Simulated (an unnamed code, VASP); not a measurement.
# Two plane-wave programs on Mg2Si

The input INCAR:

```
SYSTEM = Mg2Si
PREC = Accurate
ENCUT = 520
EDIFF = 1E-6
ISMEAR = 0
SIGMA = 0.05
LREAL = .FALSE.
LASPH = .TRUE.
NELM = 120
ALGO = Normal
ISIF = 2
LWAVE = .FALSE.
LCHARG = .TRUE.
LDIPOL = .TRUE.
IDIPOL = 3
DIPOL = 0.5 0.5 0.396
GGA = PE
IVDW = 12
LELF = .TRUE.
LVHAR = .TRUE.
LVACPOTAV = .TRUE.
NBANDS = 50
GGA_COMPAT = .FALSE.
NELMDL = -8
```

KPOINTS

```
regular mesh
0
G
  2 2 1
  0 0 0
```

Contents of POSCAR:

```
Mg2Si
1.0
    8.8723031321      0.0000000000      0.0000000000
   -4.4361515661      7.6836399025      0.0000000000
    0.0000000000      0.0000000000     27.1331538793
Mg Si
16 8
Direct
    0.5000000000      0.5000000000      0.2948422448
    0.5000000000      0.0000000000      0.2948422448
    0.0000000000      0.5000000000      0.2948422448
    0.0000000000      0.0000000000      0.2948422448
    0.6666666667      0.3333333333      0.3615890485
    0.6666666667      0.8333333333      0.3615890485
    0.1666666667      0.3333333333      0.3615890485
    0.1666666667      0.8333333333      0.3615890485
    0.8333708734      0.6662652295      0.4284973891
    0.8333804232      0.1672359471      0.4284853026
    0.3339673952      0.6669716584      0.4304852476
    0.3336722374      0.1666635380      0.4284791720
   -0.0119643764      0.4938854485      0.4992184021
    0.0006136074      0.0002605318      0.4922656358
    0.5060746958      0.4942225480      0.4993255046
    0.5059619848      0.0119774834      0.4992972849
    0.3333333333      0.1666666667      0.3282156467
    0.3333333333      0.6666666667      0.3282156467
    0.8333333333      0.1666666667      0.3282156467
    0.8333333333      0.6666666667      0.3282156467
    0.6666011677      0.3333375458      0.4574648966
    0.6654461229      0.8328000840      0.4651253098
    0.1678861645      0.3353048376      0.4650889248
    0.1677598827      0.8323253788      0.4651272440
```

Input for the unnamed code:

```yaml
crystal:
  lattice:
    - [8.8723031321, 0.0, 0.0]
    - [-4.4361515661, 7.6836399025, 0.0]
    - [0.0, 0.0, 27.1331538793]
  atoms:
    - { symbol: Mg, position: [0.5, 0.5, 0.2948422448] }
    - { symbol: Mg, position: [0.5, 0.0, 0.2948422448] }
    - { symbol: Mg, position: [0.0, 0.5, 0.2948422448] }
    - { symbol: Mg, position: [0.0, 0.0, 0.2948422448] }
    - { symbol: Si, position: [0.3333333333, 0.1666666667, 0.3282156467] }
    - { symbol: Si, position: [0.3333333333, 0.6666666667, 0.3282156467] }
    - { symbol: Si, position: [0.8333333333, 0.1666666667, 0.3282156467] }
    - { symbol: Si, position: [0.8333333333, 0.6666666667, 0.3282156467] }
    - { symbol: Mg, position: [0.6666666667, 0.3333333333, 0.3615890485] }
    - { symbol: Mg, position: [0.6666666667, 0.8333333333, 0.3615890485] }
    - { symbol: Mg, position: [0.1666666667, 0.3333333333, 0.3615890485] }
    - { symbol: Mg, position: [0.1666666667, 0.8333333333, 0.3615890485] }
    - { symbol: Mg, position: [0.8333708734, 0.6662652295, 0.4284973891] }
    - { symbol: Mg, position: [0.8333804232, 0.1672359471, 0.4284853026] }
    - { symbol: Mg, position: [0.3339673952, 0.6669716584, 0.4304852476] }
    - { symbol: Mg, position: [0.3336722374, 0.166663538, 0.428479172] }
    - { symbol: Si, position: [0.6666011677, 0.3333375458, 0.4574648966] }
    - { symbol: Si, position: [0.6654461229, 0.832800084, 0.4651253098] }
    - { symbol: Si, position: [0.1678861645, 0.3353048376, 0.4650889248] }
    - { symbol: Si, position: [0.1677598827, 0.8323253788, 0.465127244] }
    - { symbol: Mg, position: [-0.0119643764, 0.4938854485, 0.4992184021] }
    - { symbol: Mg, position: [0.0006136074, 0.0002605318, 0.4922656358] }
    - { symbol: Mg, position: [0.5060746958, 0.494222548, 0.4993255046] }
    - { symbol: Mg, position: [0.5059619848, 0.0119774834, 0.4992972849] }
basis:
  ecutwfc: 420
kpoints:
  mp_grid: { grid: [2, 2, 1] }
hamiltonian:
  xc: pbe
  dispersion: d3bj
scf:
  occupations: { method: gaussian, width: 0.05 }
output:
  forces: true
  eigenvalues: true
  write_density: true
  volumetric_format: npy
efield:
  axis: 3
  dipole_correction: true
  ramp_width: 0.04
```

Alike in both runs: task single point; functional PBE; dispersion D3(BJ); k mesh 2 × 2 × 1; occupations gaussian, width 0.05 eV; no spin polarisation.

|  | VASP | unnamed code |
| --- | --- | --- |
| version | VASP 6.6.1 | unnamed code |
| potentials or method | VASP PAW PBE potentials, release 64 (Mg, Si) | scalar-relativistic, plane waves, PAW |
| plane-wave cutoff (eV) | 520 | 420 |
| valence electrons in the cell | 64 | 192 |

```csv
,VASP,unnamed code,unnamed code less VASP
gap on the k mesh at the Fermi level (eV),0.59,0.60,+0.010
least direct gap on the mesh (eV),0.59,0.60,+0.010
rms of the force components (eV/Å),0.284,0.280,-0.0041
```

VASP's potentials hold 64 valence electrons a cell and the unnamed code's 192, so a difference there can come from the potentials and not from the codes.

Cost of the runs:

- unnamed code: 6.5 s of wall time on 4 threads of an AMD EPYC 9R45 (Zen 5), started by `dft run input.yaml --threads 4 --pin off --max-ram 12288MiB --backend cpu --events-out ev --progress --plain --runs-dir out`.

Each run was timed once on a shared host, so it is rough. A run may also have computed things that aren't shown. The unnamed code was a development build.
